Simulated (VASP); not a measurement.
# Ti in VASP: notebook, part 2 of 2

VASP 6.6.1. Earlier steps stand in the parts before.

**3. Electric field gradients, PBE (x and y stretched by +1.5 %, z held)**

File INCAR:

```
  PREC = Accurate
  ENCUT = 520
  EDIFF = 1E-8
  ISMEAR = -1
  SIGMA = 0.05
  LREAL = False
  LASPH = True
  NELM = 100
  ALGO = Normal
  ISIF = 2
  LWAVE = False
  LCHARG = False
  GGA = PE
  LEFG = True
  NBANDS = 12
```

File KPOINTS:

```
Automatic mesh
0
Gamma
  15 15 15
```

File POSCAR:

```
Ti
1.0
    2.6800673601      0.0000000000      0.0000000000
    0.0000000000      2.6800673601      0.0000000000
    0.0000000000      0.0000000000      2.6404604533
Ti
1
Direct
    0.0000000000      0.0000000000      0.0000000000
```

Potentials or basis: VASP PAW PBE potentials, release 64 (Ti_sv).

The run is started by

```bash
cat potpaw_PBE.64/Ti_sv/POTCAR > POTCAR
mpirun -np 1 vasp_std > vasp.out
```

OUTCAR:

```text
PREC = Accurate
   ENCUT = 520
   EDIFF = 1E-8
   ISMEAR = -1
   LREAL = False
   LASPH = True
   NELM = 100
   ISIF = 2
   GGA = PE

 ion  position               nearest neighbor table
   1  0.000  0.000  0.000-

  LATTYP: Found a simple tetragonal cell.
 ALAT       =     2.6800673601
 C/A-ratio  =     0.9852216749

  Lattice vectors:

[... 567 lines left out ...]
 -----------------------------------------------------------------------------------
    total drift:                               -0.000000      0.000000      0.000000

  FREE ENERGIE OF THE ION-ELECTRON SYSTEM (eV)
  ---------------------------------------------------
  free  energy   TOTEN  =        -7.0041319120 eV

  energy  without entropy=       -6.9836015026  energy(sigma->0) =       -6.99386671

 Electric field gradients (V/A^2)
---------------------------------------------------------------------
 ion       V_xx      V_yy      V_zz      V_xy      V_xz      V_yz
---------------------------------------------------------------------
   1      -2.591    -2.591     5.183     0.000    -0.000     0.000
---------------------------------------------------------------------

 Electric field gradients after diagonalization (V/A^2)
 (convention: |V_zz| > |V_xx| > |V_yy|)
----------------------------------------------------------------------
 ion       V_xx      V_yy      V_zz     asymmetry (V_yy - V_xx)/ V_zz
----------------------------------------------------------------------
   1      -2.591    -2.591     5.183       0.000
----------------------------------------------------------------------

           NMR quadrupolar parameters

 Cq : quadrupolar parameter    Cq=e*Q*V_zz/h
 eta: asymmetry parameters     (V_yy - V_xx)/ V_zz
 Q  : nuclear electric quadrupole moment in mb (millibarn)
----------------------------------------------------------------------
 ion       Cq(MHz)       eta       Q (mb)
----------------------------------------------------------------------
   1       0.013       0.000       1.000
----------------------------------------------------------------------
```

It took 75 s on 1 thread of Intel Xeon 8259CL, shared host; peak memory 0.17 GiB.

What came out:

* Free energy: -7.0041 eV
* Pressure: -2.3 GPa
* Band gap on the k mesh: zero (bands 6 and 7 overlap by 1.82 eV)
* Largest electric field gradient by atom: Ti +5.2 V/Å²

Electric field gradients, principal values (V/Å²):
```
atom   least  middle  greatest (by size)
1 Ti  -2.591  -2.591               5.183
```

Caveat: the cell differs from its parent crystal (x and y stretched by +1.5 %, z held); without QUAD_EFG the Cq values of the log hold for a quadrupole moment of 1 mb, not for the nuclei.

**4. Electric field gradients, PBE (xy shear strain of +4 %)**

File INCAR:

```
ALGO = Normal
EDIFF = 1E-8
ENCUT = 520
GGA = PE
ISIF = 2
ISMEAR = -1
LASPH = T
LCHARG = F
LEFG = T
LREAL = F
LWAVE = F
NBANDS = 12
NELM = 100
PREC = Accurate
SIGMA = 0.05
```

File KPOINTS:

```
k-points
0
Gamma
  15 15 15
```

File POSCAR:

```
Ti
1.0
    2.6404604533      0.0528092091      0.0000000000
    0.0528092091      2.6404604533      0.0000000000
    0.0000000000      0.0000000000      2.6404604533
Ti
1
Direct
    0.0000000000      0.0000000000      0.0000000000
```

Potentials or basis: VASP PAW PBE potentials, release 64 (Ti_sv).

The run is started by

```bash
cat potpaw_PBE.64/Ti_sv/POTCAR > POTCAR
mpirun -np 1 vasp_std > vasp.out
```

OUTCAR:

```text
EDIFF = 1E-8
   ENCUT = 520
   GGA = PE
   ISIF = 2
   ISMEAR = -1
   LASPH = T
   LREAL = F
   NELM = 100
   PREC = Accurate

 ion  position               nearest neighbor table
   1  0.000  0.000  0.000-

  LATTYP: Found a base centered orthorhombic cell.
 ALAT       =     3.6594914842
 B/A-ratio  =     1.0408163266
 C/A-ratio  =     0.7215375318

  Lattice vectors:

 A1 = (  -0.0528092091,  -2.6404604533,   0.0000000000)
 A2 = (   2.6404604533,   0.0528092091,   0.0000000000)
 A3 = (   0.0000000000,   0.0000000000,   2.6404604533)

Analysis of symmetry for initial positions (statically):
=====================================================================
 Subroutine PRICEL returns:
 Original cell was already a primitive cell.

[... 542 lines left out ...]
  in kB       -1.7775011     -1.7775011     -0.5208708     23.5954366      0.0000000      0.0000000
  external PRESSURE =      -1.3586244 kB  Pullay stress =       0.0000000 kB

 VOLUME and BASIS-vectors are now :
 -----------------------------------------------------------------------------
  energy-cutoff  :      520.00
  volume of cell :       18.40
      direct lattice vectors                 reciprocal lattice vectors
     2.640460453  0.052809209  0.000000000     0.378873374 -0.007577467  0.000000000
     0.052809209  2.640460453  0.000000000    -0.007577467  0.378873374  0.000000000
     0.000000000  0.000000000  2.640460453     0.000000000  0.000000000  0.378721824

 POSITION                                       TOTAL-FORCE (eV/Angst)
 -----------------------------------------------------------------------------------
      0.00000      0.00000      0.00000         0.000000      0.000000      0.000000
 -----------------------------------------------------------------------------------
    total drift:                               -0.000000      0.000000      0.000000

  FREE ENERGIE OF THE ION-ELECTRON SYSTEM (eV)
  ---------------------------------------------------
  free  energy   TOTEN  =        -7.0135141120 eV

  energy  without entropy=       -6.9933079150  energy(sigma->0) =       -7.00341101

 Electric field gradients (V/A^2)
---------------------------------------------------------------------
 ion       V_xx      V_yy      V_zz      V_xy      V_xz      V_yz
---------------------------------------------------------------------
   1      -0.157    -0.157     0.313     1.729    -0.000     0.000
---------------------------------------------------------------------

 Electric field gradients after diagonalization (V/A^2)
 (convention: |V_zz| > |V_xx| > |V_yy|)
----------------------------------------------------------------------
 ion       V_xx      V_yy      V_zz     asymmetry (V_yy - V_xx)/ V_zz
----------------------------------------------------------------------
   1       1.572     0.313    -1.885       0.668
----------------------------------------------------------------------

           NMR quadrupolar parameters

 Cq : quadrupolar parameter    Cq=e*Q*V_zz/h
 eta: asymmetry parameters     (V_yy - V_xx)/ V_zz
 Q  : nuclear electric quadrupole moment in mb (millibarn)
----------------------------------------------------------------------
 ion       Cq(MHz)       eta       Q (mb)
----------------------------------------------------------------------
   1      -0.005       0.668       1.000
----------------------------------------------------------------------
```

Wall time 2.1 min (1 thread of Intel Xeon 8259CL, shared host); peak memory 0.22 GiB.

Results:

- Free energy: -7.0135 eV
- Pressure: -0.1 GPa
- Band gap on the k mesh: zero (bands 6 and 7 overlap by 1.90 eV)
- Largest electric field gradient by atom: Ti -1.9 V/Å²

Electric field gradients, principal values (V/Å²):
| atom | least | middle | greatest (by size) |
| --- | --- | --- | --- |
| 1 Ti | 0.313 | 1.572 | -1.885 |

Caveat: the cell differs from its parent crystal (xy shear strain of +4 %); without QUAD_EFG the Cq values of the log hold for a quadrupole moment of 1 mb, not for the nuclei.
